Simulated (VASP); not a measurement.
# Cu2O: single point with r2SCAN+rVV10

The system is Cu2O.

```
CELL_PARAMETERS angstrom
4.34355 0.00000 0.00000
0.00000 4.34355 0.00000
0.00000 0.00000 4.34355
ATOMIC_POSITIONS crystal
Cu 0.75000 0.25000 0.75000
Cu 0.75000 0.75000 0.25000
Cu 0.25000 0.75000 0.75000
Cu 0.25000 0.25000 0.25000
O 0.50000 0.50000 0.50000
O 0.00000 0.00000 0.00000
```

| Quantity | Value |
| --- | --- |
| Program | VASP 6.6.1 |
| Task | single point |
| Functional | r2SCAN |
| Dispersion | rVV10 |
| Potentials or basis | VASP PAW PBE potentials, release 64 (Cu, O) |
| Cutoff | 660 eV |
| k mesh | 6 × 6 × 6 |
| Occupations | fermi-dirac, width 0.05 eV |
| Spin | no spin polarisation |
| Dipole correction | no |
| Further INCAR settings | ALGO = Normal; EDIFF = 1e-06; NBANDS = 37 |

```yaml
Pressure: -8.0 GPa
Band_gap_on_the_k_mesh: 0.63 eV
```

Levels at points of the mesh, in eV from the valence-band top:
```
           k point  band 24  band 25  band 26  band 27  band 28  band 29  band 30  band 31  band 32  band 33
(0.00, 0.00, 0.00)    -1.51    -1.51     0.00     0.00     0.00     0.63     1.67     1.67     8.08     8.08
(0.50, 0.00, 0.00)    -1.62    -1.17    -1.17    -0.34    -0.34     2.38     2.38     4.53     4.53     7.57
(0.50, 0.50, 0.00)    -1.42    -1.19    -1.19    -0.60    -0.60     2.15     2.15     4.03     4.03     7.03
(0.50, 0.50, 0.50)    -1.56    -0.88    -0.55    -0.55    -0.55     2.80     2.80     2.80     5.04     5.04
```

It took 7.7 min on 1 thread of AMD EPYC 7R13, with other jobs on the host, peak memory 0.43 GiB.

Caveat: the cell stands under tension; semilocal functionals underestimate gaps, and a narrow one can read as zero; the PAW data sets were made with another functional, which shifts forces and pressure a little. A k mesh can miss the band edges.
